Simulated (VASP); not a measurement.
Wanted: the native input for a VASP 6.6.1 run.

```
Task                   : single point
Functional             : r2SCAN
Dispersion             : D3(BJ)
Potentials or basis    : VASP PAW PBE potentials, release 64 (C, F, H)
Cutoff                 : 580 eV
k mesh                 : 1 × 1 × 1
Occupations            : fermi-dirac, width 0.02 eV
Spin                   : no spin polarisation
Dipole correction      : no
Further INCAR settings : LREAL = Auto; ALGO = Normal; EDIFF = 1e-06; NBANDS = 68
```

System: H24C9F4.

```
CELL_PARAMETERS angstrom
7.44764 0.00000 0.00000
0.00000 7.44764 0.00000
0.00000 0.00000 7.44764
ATOMIC_POSITIONS crystal
C 0.65199 0.80164 0.11320
C 0.49036 0.66243 0.67967
C 0.44305 0.49104 0.77731
C 0.09467 0.61757 0.33393
C 0.05963 0.50568 0.15747
C 0.15150 0.07970 0.89134
C 0.09779 0.99045 0.71407
C 0.74171 0.24357 0.47874
C 0.64764 0.08685 0.55837
F 0.76293 0.91499 0.20231
F 0.50365 0.88756 0.07230
F 0.74314 0.74186 0.97513
F 0.61444 0.65726 0.22126
H 0.47904 0.78629 0.73719
H 0.63060 0.63934 0.65198
H 0.40863 0.66001 0.56378
H 0.46267 0.38953 0.67189
H 0.55020 0.45335 0.86435
H 0.31491 0.45863 0.84094
H 0.13964 0.76179 0.34234
H 0.96669 0.61704 0.40040
H 0.18202 0.53472 0.41390
H 0.08197 0.36301 0.18678
H 0.96684 0.54604 0.05180
H 0.17702 0.53577 0.07644
H 0.08819 0.19275 0.89678
H 0.12591 0.99162 0.00245
H 0.29854 0.08757 0.89607
H 0.15848 0.85276 0.70158
H 0.94711 0.97188 0.71625
H 0.13015 0.07722 0.59200
H 0.88483 0.24918 0.51140
H 0.72795 0.23395 0.34027
H 0.66898 0.36769 0.50229
H 0.50738 0.10390 0.51670
H 0.71035 0.97728 0.48999
H 0.67127 0.10520 0.69720
```

One way to write it, as run:

POSCAR

```
H24C9F4
1.0
    7.4476350000      0.0000000000      0.0000000000
    0.0000000000      7.4476350000      0.0000000000
    0.0000000000      0.0000000000      7.4476350000
C F H
9 4 24
Direct
    0.6519922096      0.8016370297      0.1132037217
    0.4903570059      0.6624250517      0.6796654240
    0.4430533988      0.4910417871      0.7773071586
    0.0946743496      0.6175651734      0.3339315098
    0.0596296677      0.5056773056      0.1574728085
    0.1514977573      0.0797031541      0.8913433593
    0.0977894325     -0.0095466547      0.7140656061
    0.7417119663      0.2435672532      0.4787425807
    0.6476418353      0.0868463613      0.5583651723
    0.7629267546      0.9149884494      0.2023058327
    0.5036498164      0.8875569224      0.0723048323
    0.7431352369      0.7418596642     -0.0248669544
    0.6144366635      0.6572556254      0.2212648713
    0.4790379765      0.7862898759      0.7371870399
    0.6306028692      0.6393438991      0.6519787825
    0.4086263626      0.6600081771      0.5637762860
    0.4626703645      0.3895330531      0.6718911440
    0.5502015069      0.4533519701      0.8643549261
    0.3149053357      0.4586288130      0.8409380965
    0.1396416446      0.7617854527      0.3423368626
   -0.0333125885      0.6170415172      0.4003955618
    0.1820175129      0.5347200823      0.4139032055
    0.0819723308      0.3630145677      0.1867841268
   -0.0331648906      0.5460391117      0.0518016793
    0.1770226387      0.5357673946      0.0764403734
    0.0881890694      0.1927457508      0.8967813272
    0.1259057405     -0.0083784987      1.0024524564
    0.2985377237      0.0875714237      0.8960696919
    0.1584798396     -0.1472413726      0.7015784205
   -0.0528892729     -0.0281163081      0.7162542203
    0.1301486982      0.0772191441      0.5920000107
    0.8848312249      0.2491797732      0.5113972422
    0.7279492080      0.2339534631      0.3402690921
    0.6689774673      0.3676871920      0.5022936811
    0.5073825449      0.1038987544      0.5167009393
    0.7103463046     -0.0227186214      0.4899944748
    0.6712734982      0.1052011813      0.6972011921
```

INCAR.step1

```
SYSTEM = H24C9F4
PREC = Accurate
ENCUT = 580
ISMEAR = -1
SIGMA = 0.02
LREAL = Auto
LASPH = .TRUE.
NELM = 120
NBANDS = 68
GGA = PE
ALGO = Normal
EDIFF = 1E-5
LWAVE = .TRUE.
LCHARG = .FALSE.
GGA_COMPAT = .FALSE.
```

INCAR.step2

```
SYSTEM = H24C9F4
PREC = Accurate
ENCUT = 580
EDIFF = 1E-6
ISMEAR = -1
SIGMA = 0.02
LREAL = Auto
LASPH = .TRUE.
NELM = 120
ALGO = Normal
ISIF = 2
LWAVE = .FALSE.
LCHARG = .TRUE.
METAGGA = R2SCAN
LMIXTAU = .TRUE.
IVDW = 12
VDW_S6 = 1.0
VDW_S8 = 0.78981345
VDW_A1 = 0.49484001
VDW_A2 = 5.73083694
LELF = .TRUE.
LVHAR = .TRUE.
NBANDS = 68
ISTART = 1
GGA_COMPAT = .FALSE.
```

KPOINTS

```
regular mesh
0
G
  1 1 1
  0 0 0
```

Potentials or basis: VASP PAW PBE potentials, release 64 (C, F, H).

Launch:

```console
$ cat potpaw_PBE.64/C/POTCAR potpaw_PBE.64/F/POTCAR potpaw_PBE.64/H/POTCAR > POTCAR
$ cp INCAR.step1 INCAR
$ mpirun -np 1 vasp_gam > vasp.out
$ cp INCAR.step2 INCAR
$ mpirun -np 1 vasp_gam > vasp.out
```

It gave:

```
Pressure                   : 2.0 GPa
Largest force              : 6.576 eV/Å
Band gap on the k mesh     : 6.76 eV
Dispersion energy per atom : -0.017 eV
```

Caveat: the k points lie up to 0.84 Å⁻¹ apart; the PAW data sets were made with another functional, which shifts forces and pressure a little.

Wall time 4.9 min on 1 thread of Intel Xeon 8481C (shared host), peak memory 0.54 GiB.
